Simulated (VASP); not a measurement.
# MoSeS (v_r1.b) in VASP: single point with PBEsol+D4

Aim: the single point of MoSeS (v_r1.b) with PBEsol+D4.

All numbers are computed with VASP 6.6.1; they aren't measurements. Logs are shortened: lines on timing, memory, paths and dates and some standing lists are left out, and cuts for length are marked.

### Step 1. The cell of the first run

The cell holds a slab with vacuum, 3 atoms: a = 3.155 Å, b = 3.155 Å, c = 24.520 Å, α = 90.00°, β = 90.00°, γ = 120.00°.

### Step 2. Single point, PBEsol+D4

Input file INCAR:

```
SYSTEM = MoSeS
ALGO = Normal
DIPOL = 0.5 0.5 0.619
EDIFF = 1E-6
ENCUT = 400
GGA = PS
GGA_COMPAT = .False.
IDIPOL = 3
ISIF = 2
ISMEAR = 0
IVDW = 13
LASPH = .True.
LCHARG = .True.
LDIPOL = .True.
LELF = .True.
LREAL = .False.
LVACPOTAV = .True.
LVHAR = .True.
LWAVE = .False.
NBANDS = 20
NELM = 120
NELMDL = -8
PREC = Accurate
SIGMA = 0.04
```

Input file KPOINTS:

```
k-points
0
Gamma
  12 12 1
  0 0 0
```

Input file POSCAR:

```
MoSeS
1.0
    3.1552996899      0.0000000000      0.0000000000
   -1.5776498450      2.7325696880      0.0000000000
    0.0000000000      0.0000000000     24.5200000000
S Mo Se
1 1 1
Direct
    0.3333333333      0.6666666667      0.5543546285
    0.0000000000      0.0000000000      0.6170065766
    0.3333333333      0.6666666667      0.6868641734
```

Potentials or basis: VASP PAW PBE potentials, release 64 (S, Mo_sv, Se).

The run is started by

```sh
> cat potpaw_PBE.64/S/POTCAR potpaw_PBE.64/Mo_sv/POTCAR potpaw_PBE.64/Se/POTCAR > POTCAR
> mpirun -np 1 vasp_std > vasp.out
```

OUTCAR:

```text
SYSTEM = MoSeS
   EDIFF = 1E-6
   ENCUT = 400
   GGA = PS
   ISIF = 2
   ISMEAR = 0
   IVDW = 13
   LASPH = .True.
   LREAL = .False.
   NELM = 120
   NELMDL = -8
   PREC = Accurate

 ion  position               nearest neighbor table
   1  0.333  0.667  0.554-   2 2.38   2 2.38   2 2.38
   2  0.000  0.000  0.617-   1 2.38   1 2.38   1 2.38   3 2.50   3 2.50   3 2.50
   3  0.333  0.667  0.687-   2 2.50   2 2.50   2 2.50

  LATTYP: Found a hexagonal cell.
 ALAT       =     3.1552996899
 C/A-ratio  =     7.7710526447

  Lattice vectors:

 A1 = (   3.1552996899,   0.0000000000,   0.0000000000)
 A2 = (  -1.5776498450,   2.7325696880,   0.0000000000)
 A3 = (   0.0000000000,   0.0000000000,  24.5200000000)

Analysis of symmetry for initial positions (statically):
=====================================================================
 Subroutine PRICEL returns:
 Original cell was already a primitive cell.

 Routine SETGRP: Setting up the symmetry group for a
 hexagonal supercell.

 Subroutine GETGRP returns: Found  6 space group operations
 (whereof  6 operations were pure point group operations)
 out of a pool of 24 trial point group operations.

The static configuration has the point symmetry C_3v.

Analysis of symmetry for dynamics (positions and initial velocities):
=====================================================================
 Subroutine PRICEL returns:
 Original cell was already a primitive cell.

 Routine SETGRP: Setting up the symmetry group for a
 hexagonal supercell.

 Subroutine GETGRP returns: Found  6 space group operations
 (whereof  6 operations were pure point group operations)
 out of a pool of 24 trial point group operations.

The dynamic configuration has the point symmetry C_3v.

 Subroutine INISYM returns: Found  6 space group operations
 (whereof  6 operations are pure point group operations),
 and found     1 'primitive' translations

----------------------------------------------------------------------------------------

                                     Primitive cell

  volume of cell :     211.4133

  direct lattice vectors                    reciprocal lattice vectors
     3.155299690  0.000000000  0.000000000     0.316927106  0.182977950  0.000000000
    -1.577649845  2.732569688  0.000000000     0.000000000  0.365955900  0.000000000
     0.000000000  0.000000000 24.520000000     0.000000000  0.000000000  0.040783034

  length of vectors
     3.155299690  3.155299690 24.520000000     0.365955900  0.365955900  0.040783034

  position of ions in fractional coordinates (direct lattice)
     0.333333333  0.666666667  0.554354629
     0.000000000  0.000000000  0.617006577
     0.333333333  0.666666667  0.686864173

  ion indices of the primitive-cell ions
   primitive index   ion index
                 1           1
                 2           2
                 3           3

----------------------------------------------------------------------------------------

 KPOINTS: k-points

Automatic generation of k-mesh.
 Grid dimensions read from file:
 generate k-points for:   12   12    1

 Generating k-lattice:

  Cartesian coordinates                     Fractional coordinates (reciprocal lattice)
     0.026410592  0.015248163  0.000000000     0.083333333  0.000000000  0.000000000
     0.000000000  0.030496325  0.000000000     0.000000000  0.083333333  0.000000000
     0.000000000  0.000000000  0.040783034     0.000000000  0.000000000  1.000000000

  Length of vectors
     0.030496325  0.030496325  0.040783034

  Shift w.r.t. Gamma in fractional coordinates (k-lattice)
     0.000000000  0.000000000  0.000000000

 Subroutine IBZKPT returns following result:
 ===========================================

 Found     19 irreducible k-points:

 Following reciprocal coordinates:
            Coordinates               Weight
  0.000000  0.000000  0.000000      1.000000
  0.083333  0.000000  0.000000      6.000000
  0.166667  0.000000  0.000000      6.000000
  0.250000  0.000000  0.000000      6.000000
  0.333333  0.000000  0.000000      6.000000
  0.416667  0.000000  0.000000      6.000000
[... 11 lines left out ...]
  0.333333  0.250000  0.000000     12.000000
  0.333333  0.333333  0.000000      2.000000
   k-points           NKPTS =     19   k-points in BZ     NKDIM =     19   number of bands    NBANDS=     20
   number of dos      NEDOS =    301   number of ions     NIONS =      3
   total plane-waves  NPLWV =  92160
   dimension x,y,z NGX =    24 NGY =   24 NGZ =  160
   dimension x,y,z NGXF=    48 NGYF=   48 NGZF=  320
   ions per type =               1   1   1
   NGX,Y,Z   is equivalent  to a cutoff of  12.65, 12.65, 10.85 a.u.
   NGXF,Y,Z  is equivalent  to a cutoff of  25.29, 25.29, 21.70 a.u.
 SYSTEM =  MoSeS
   PREC   = accura    normal or accurate (medium, high low for compatibility)
   ISTART =      0    job   : 0-new  1-cont  2-samecut
   ICHARG =      2    charge: 1-file 2-atom 10-const
   ISPIN  =      1    spin polarized calculation?
   LNONCOLLINEAR =      F non collinear calculations
   LSORBIT =      F    spin-orbit coupling
   LASPH  =      T    aspherical Exc in radial PAW
   ENCUT  =  400.0 eV  29.40 Ry    5.42 a.u.   5.15  5.15 39.99*2*pi/ulx,y,z
   NELM   =    120;   NELMIN=  2; NELMDL= -8     # of ELM steps
   EDIFF  = 0.1E-05   stopping-criterion for ELM
   LREAL  =      F    real-space projection
[... 7 lines left out ...]
   TEBEG  =    0.0;   TEEND  =   0.0 temperature during run
   PSTRESS=    0.0 pullay stress
   NELECT =      26.0000    total number of electrons
   NUPDOWN=      -1.0000    fix difference up-down
   EMIN   =  10.00;   EMAX   =-10.00  energy-range for DOS
   EFERMI =   0.00;   METHOD = LEGACY
   ISMEAR =     0;   SIGMA  =   0.04  broadening in eV -4-tet -1-fermi 0-gaus
   EFERMI_NEDOS =   21; number of points for ismear=-14 and -15
   IALGO  =     38    algorithm
   IMIX   =      4    mixing-type and parameters
     AMIX     =   0.40;   BMIX     =  1.00
     AMIX_MAG =   1.60;   BMIX_MAG =  1.00
  volume/ion in A,a.u.               =      70.47       475.56
  Fermi-wavevector in a.u.,A,eV,Ry     =   0.814120  1.538464  9.017827  0.662792
  Thomas-Fermi vector in A             =   1.923969
   LORBIT       =      0    0 simple, 1 ext, 2 COOP (PROOUT), +10 PAW based schemes
   GGA     = PS    functional components
   LHFCALC =     F    Hartree Fock is set to
   AEXX    =    0.0000 exact exchange contribution
   IVDW    =    13    specifies the selected vdW correction
   LEPSILON=     F    determine dielectric tensor
   LRPA    =     F    only Hartree local field effects (RPA)
 non-spin polarized calculation
 Gauss-broadening in eV      SIGMA  =   0.04
  energy-cutoff  :      400.00
  volume of cell :      211.41
 maximum number of plane-waves:      3862
 NGX is ok and might be reduce to    24
   NGX = 11   NGY = 11   NGZ = 79

 dipolmoment           0.000000      0.000000      0.000018 electrons x Angstroem

 number of electron      25.9999998 magnetization

 dipolmoment           0.000000      0.000000     -0.034167 electrons x Angstroem

 Free energy of the ion-electron system (eV)
  ---------------------------------------------------
  ext. energy  EPLUGINS =         0.00000000
  ---------------------------------------------------
  free energy    TOTEN  =       -22.45816375 eV

  energy without entropy =      -22.45816375  energy(sigma->0) =      -22.45816375

 E-fermi :  -2.2147     XC(G=0):  -3.2903

 val. band max:       -2.4015247889   @ k =   0.3333   0.3333   0.0000
 cond. band min:      -0.7140020856   @ k =   0.1667   0.1667   0.0000
 fundamental gap:      1.6875227033
 Fermi energy:        -2.2147440680

 k-point     1 :       0.0000    0.0000    0.0000
  band No.  band energies     occupation
      1     -63.0207      2.00000
      2     -37.2745      2.00000
      3     -36.9723      2.00000
      4     -36.9723      2.00000
      5     -16.9396      2.00000
      6     -15.5623      2.00000
[... 12 lines left out ...]
     19       3.2176      0.00000
     20       3.2322      0.00000

 k-point     2 :       0.0833    0.0000    0.0000
  band No.  band energies     occupation
      1     -63.0179      2.00000
      2     -37.2687      2.00000
      3     -37.0006      2.00000
      4     -36.9786      2.00000
      5     -16.8287      2.00000
      6     -15.5059      2.00000
[... 12 lines left out ...]
     19       3.3587      0.00000
     20       3.4059      0.00000

 k-point     3 :       0.1667    0.0000    0.0000
  band No.  band energies     occupation
      1     -63.0100      2.00000
      2     -37.2530      2.00000
      3     -37.0776      2.00000
      4     -36.9961      2.00000
      5     -16.5107      2.00000
      6     -15.3449      2.00000
[... 12 lines left out ...]
     19       3.7729      0.00000
     20       3.8242      0.00000

 k-point     4 :       0.2500    0.0000    0.0000
  band No.  band energies     occupation
      1     -62.9993      2.00000
      2     -37.2313      2.00000
      3     -37.1815      2.00000
      4     -37.0200      2.00000
      5     -16.0315      2.00000
      6     -15.1058      2.00000
[... 12 lines left out ...]
     19       4.4005      0.00000
     20       4.4760      0.00000

 k-point     5 :       0.3333    0.0000    0.0000
  band No.  band energies     occupation
      1     -62.9886      2.00000
      2     -37.2837      2.00000
      3     -37.2096      2.00000
      4     -37.0437      2.00000
      5     -15.4790      2.00000
      6     -14.8367      2.00000
[... 12 lines left out ...]
     19       5.0368      0.00000
     20       5.3168      0.00000
[... 238 lines left out ...]
      6     -14.4107      2.00000
[... 12 lines left out ...]
     19       6.2807      0.00000
     20       6.8145      0.00000

 k-point    17 :       0.2500    0.2500    0.0000
  band No.  band energies     occupation
      1     -62.9778      2.00000
      2     -37.3084      2.00000
      3     -37.1877      2.00000
      4     -37.1461      2.00000
      5     -14.8550      2.00000
      6     -14.5029      2.00000
[... 12 lines left out ...]
     19       5.7621      0.00000
     20       6.1260      0.00000

 k-point    18 :       0.3333    0.2500    0.0000
  band No.  band energies     occupation
      1     -62.9739      2.00000
      2     -37.3133      2.00000
      3     -37.1873      2.00000
      4     -37.1798      2.00000
      5     -14.6044      2.00000
      6     -14.3507      2.00000
[... 12 lines left out ...]
     19       5.6216      0.00000
     20       6.6945      0.00000

 k-point    19 :       0.3333    0.3333    0.0000
  band No.  band energies     occupation
      1     -62.9724      2.00000
      2     -37.2819      2.00000
      3     -37.2359      2.00000
      4     -37.1769      2.00000
      5     -14.5171      2.00000
      6     -14.2868      2.00000
[... 12 lines left out ...]
     19       4.7665      0.00000
     20       7.0659      0.00000

------------------------ aborting loop because EDIFF is reached ----------------------------------------

  DFT-D4 for vdW energy calculation

  Edisp (eV):   -0.55108

  FORCE on cell =-STRESS in cart. coord.  units (eV):
  Direction    XX          YY          ZZ          XY          YZ          ZX
  --------------------------------------------------------------------------------------
  -------------------------------------------------------------------------------------
  Total       0.84468     0.84468     0.05065    -0.00000     0.00000     0.00000
  in kB       6.40131     6.40131     0.38386    -0.00000     0.00000     0.00000
  external pressure =        4.40 kB  Pullay stress =        0.00 kB

 VOLUME and BASIS-vectors are now :
 -----------------------------------------------------------------------------
  energy-cutoff  :      400.00
  volume of cell :      211.41
      direct lattice vectors                 reciprocal lattice vectors
     3.155299690  0.000000000  0.000000000     0.316927106  0.182977950  0.000000000
    -1.577649845  2.732569688  0.000000000     0.000000000  0.365955900  0.000000000
     0.000000000  0.000000000 24.520000000     0.000000000  0.000000000  0.040783034

 POSITION                                       TOTAL-FORCE (eV/Angst)
 -----------------------------------------------------------------------------------
     -0.00000      1.82171     13.59278         0.000000      0.000000     -0.045166
      0.00000      0.00000     15.12900        -0.000000     -0.000000     -0.006064
     -0.00000      1.82171     16.84191         0.000000      0.000000      0.051230
 -----------------------------------------------------------------------------------
    total drift:                                0.000000      0.000000     -0.000076

  FREE ENERGIE OF THE ION-ELECTRON SYSTEM (eV)
  ---------------------------------------------------
  free  energy   TOTEN  =       -23.0092419232 eV

  energy  without entropy=      -23.0092419232  energy(sigma->0) =      -23.00924192

 vacuum level on the upper side and lower side of the slab         2.852         3.569
```

Wall time 41 s (1 thread of Intel Xeon 6975P-C (Granite Rapids), shared host); peak memory 0.29 GiB.

What came out:

| Quantity | Value |
| --- | --- |
| Free energy | -23.0092 eV |
| Largest force | 0.051 eV/Å |
| Band gap on the k mesh | 1.69 eV, indirect (least direct gap 1.88 eV) |
| Dispersion energy per atom | -0.184 eV |

Forces on the atoms (eV/Å):
```
S    0.000  0.000 -0.045
Mo   0.000  0.000 -0.006
Se   0.000  0.000  0.051
```

Levels at points of the mesh, in eV from the valence-band top:
```csv
k point,band 11,band 12,band 13,band 14,band 15,band 16
"(0.00, 0.00, 0.00)",-1.05,-1.05,-0.25,3.07,3.07,3.45
"(0.50, 0.00, 0.00)",-2.07,-0.69,-0.54,2.41,2.74,3.84
```

Caveat: the PAW data sets were made with another functional, which shifts forces and pressure a little.
